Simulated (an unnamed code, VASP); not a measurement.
**SnGeC in VASP and in the unnamed code**

```
Ge Sn C
1.0
     4.33841    0.00000    0.00000
    -2.16920    3.75717    0.00000
     0.00000    0.00000   17.77709
Ge Sn C
1 1 1
Cartesian
  0.0000 2.5048 4.7771
  2.1692 1.2524 4.0000
  3.6153 0.4175 6.2871
```

Alike in both runs: task single point; functional PBE; dispersion D3(BJ); k mesh 6 × 6 × 1; occupations gaussian, width 0.05 eV; collinear spin.

|  | VASP | unnamed code |
| --- | --- | --- |
| version | VASP 6.6.1 | unnamed code |
| potentials or method | VASP PAW PBE potentials, release 64 (Ge_d, Sn_d, C) | scalar-relativistic, plane waves, PAW |
| plane-wave cutoff (eV) | 520 | 420 |
| valence electrons in the cell | 32 | 32 |

The unnamed code gave:

| Property | Result |
| --- | --- |
| gap on the k mesh at the Fermi level (eV) | none |
| rms of the force components (eV/Å) | 0.783 |
| net moment per atom (μB) | 0.44 |
| size of the moment on the site where the two differ most (μB) | 1.01 |
| work function, face that differs most (eV) | 4.20 |

Task: What did VASP give for the same quantities?

Result: gap on the k mesh at the Fermi level (eV): none; rms of the force components (eV/Å): 0.780; net moment per atom (μB): 0.44; size of the moment on the site where the two differ most (μB): 0.62; work function, face that differs most (eV): 4.20.

Site moments also hang on the region over which each program counts them. Atom by atom the forces differ by 0.004 eV/Å (rms over components). A gap of «none» marks a metal or a gap that the smearing closes.

Cost of the runs:

- unnamed code: 29 s of wall time on 1 thread of an Arm Neoverse V1, started by `dft run input.yaml --threads 1 --pin off --max-ram 3072MiB --backend cpu --events-out ev --progress --plain --runs-dir out`.

Each time is that of a single run on a host shared with other jobs, which can slow it. A run may also have computed things that aren't shown. The unnamed code was a development build.
